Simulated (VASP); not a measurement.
# La4NbO3: single point with PBE

La4NbO3:

```
La Nb O
1.0
     5.39251    0.00000    0.00000
     0.00000    5.39251    0.00000
     0.00000    0.00000    5.39251
La Nb O
4 1 3
Direct
  0.50000 0.00000 0.00000
  0.00000 0.50000 0.00000
  0.00000 0.00000 0.50000
  0.50000 0.50000 0.50000
  0.00000 0.00000 0.00000
  0.00000 0.50000 0.50000
  0.50000 0.00000 0.50000
  0.50000 0.50000 0.00000
```

The cell was generated, and may not be a known phase.

| Item | Value |
| --- | --- |
| Program | VASP 6.6.1 |
| Task | single point |
| Functional | PBE |
| Potentials or basis | VASP PAW PBE potentials, release 64 (La, Nb_sv, O) |
| Cutoff | 600 eV |
| k mesh | 3 × 3 × 3 |
| Occupations | gaussian, width 0.2 eV |
| Spin | no spin polarisation |
| Dipole correction | no |
| Further INCAR settings | ALGO = Normal; EDIFF = 1e-06; NBANDS = 48 |

```
Pressure               : -0.3 GPa
Band gap on the k mesh : zero (an odd number of electrons rules out a gap without spin polarisation)
```

Levels at points of the mesh, in eV from the Fermi level:
| k point | band 33 | band 34 | band 35 | band 36 | band 37 | band 38 | band 39 | band 40 | band 41 | band 42 |
| --- | --- | --- | --- | --- | --- | --- | --- | --- | --- | --- |
| (0.00, 0.00, 0.00) | -3.24 | -3.24 | -3.24 | -2.34 | -1.51 | -1.51 | 0.12 | 0.12 | 0.12 | 1.04 |

Run time: 2.1 min on 1 thread of Intel Xeon 8481C, on a shared host, peak memory 0.35 GiB.

Caveat: the k points lie up to 0.39 Å⁻¹ apart, too coarse for converged energies and pressures of a metal; spin-orbit coupling is left out, which moves the levels of the heavy elements.
